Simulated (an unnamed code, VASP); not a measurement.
One calculation of RuBr2, two programs

The input POSCAR:

```
RuBr2
1.0
    0.0000000000      3.2540503300      3.2540503300
    3.2540503300      0.0000000000      3.2540503300
    3.2540503300      3.2540503300      0.0000000000
Br Ru
2 1
Direct
    0.2500000000      0.2500000000      0.2500000000
    0.7500000000      0.7500000000      0.7500000000
    0.0000000000      0.0000000000      0.0000000000
```

INCAR.step1

```
SYSTEM = RuBr2
PREC = Accurate ; ENCUT = 550
ISMEAR = 1 ; SIGMA = 0.1
LREAL = .False. ; LASPH = .True.
NELM = 120 ; NBANDS = 21
GGA = PE ; ALGO = Normal
EDIFF = 1E-5 ; LWAVE = .True.
LCHARG = .False. ; GGA_COMPAT = .False.
```

File INCAR.step2:

```
SYSTEM = RuBr2
PREC = Accurate ; ENCUT = 550
EDIFF = 1E-6 ; ISMEAR = 1
SIGMA = 0.1 ; LREAL = .False.
LASPH = .True. ; NELM = 120
ALGO = Normal ; ISIF = 2
LWAVE = .False. ; LCHARG = .False.
METAGGA = R2SCAN ; LMIXTAU = .True.
NBANDS = 21 ; ISTART = 1
GGA_COMPAT = .False.
```

KPOINTS

```
Automatic mesh
0
Gamma
  5 5 5
  0 0 0
```

Input for the unnamed code:

```yaml
crystal:
  lattice:
    - [0.0, 3.25405033, 3.25405033]
    - [3.25405033, 0.0, 3.25405033]
    - [3.25405033, 3.25405033, 0.0]
  atoms:
    - { symbol: Br, position: [0.25, 0.25, 0.25] }
    - { symbol: Br, position: [0.75, 0.75, 0.75] }
    - { symbol: Ru, position: [0.0, 0.0, 0.0] }
  symmetry: { tolerance: 0.0003 }
kpoints:
  mp_grid: { grid: [5, 5, 5], shift: [0, 0, 0] }
magnetization:
  spin_polarized: false
scf:
  occupations: { method: methfessel_paxton, width: 0.1 }
  n_extra_bands: 16
hamiltonian:
  pseudopotentials: { kind: paw }
  xc: r2scan
basis:
  ecutwfc: 500
output:
  forces: true
  stress: true
  eigenvalues: true
  write_density: true
  write_potential: true
  elf: true
  volumetric_format: npy
```

Alike in both runs: task single point; functional r2SCAN; k mesh 5 × 5 × 5; occupations methfessel-paxton of order 1, width 0.1 eV; no spin polarisation.

```csv
,VASP,unnamed code
version,VASP 6.6.1,unnamed code
potentials or method,"VASP PAW PBE potentials, release 64 (Br, Ru_pv)",PAW plane waves
plane-wave cutoff (eV),550,500
valence electrons in the cell,28,30
```

The unnamed code gave:

| Property | Result |
| --- | --- |
| gap on the k mesh at the Fermi level (eV) | none |
| pressure (GPa) | -4.5 |

Task: What did VASP give for the same quantities?

Result: gap on the k mesh at the Fermi level (eV): none; pressure (GPa): -4.4.

VASP's potentials were made for PBE, not for r2SCAN. A gap of «none» marks a metal or a gap that the smearing closes. VASP's potentials hold 28 valence electrons a cell and the unnamed code's 30, so a difference there can come from the potentials and not from the codes.

Run times:

- unnamed code: 3.9 s of wall time on 1 thread of an Arm Neoverse V2, started by `dft run input.yaml --threads 1 --pin off --max-ram 2560MiB --backend cpu --events-out ev --progress --plain --runs-dir out`.

Each run was timed once on a shared host, so it is rough. A time includes anything else that the run computed. The unnamed code was a development build.
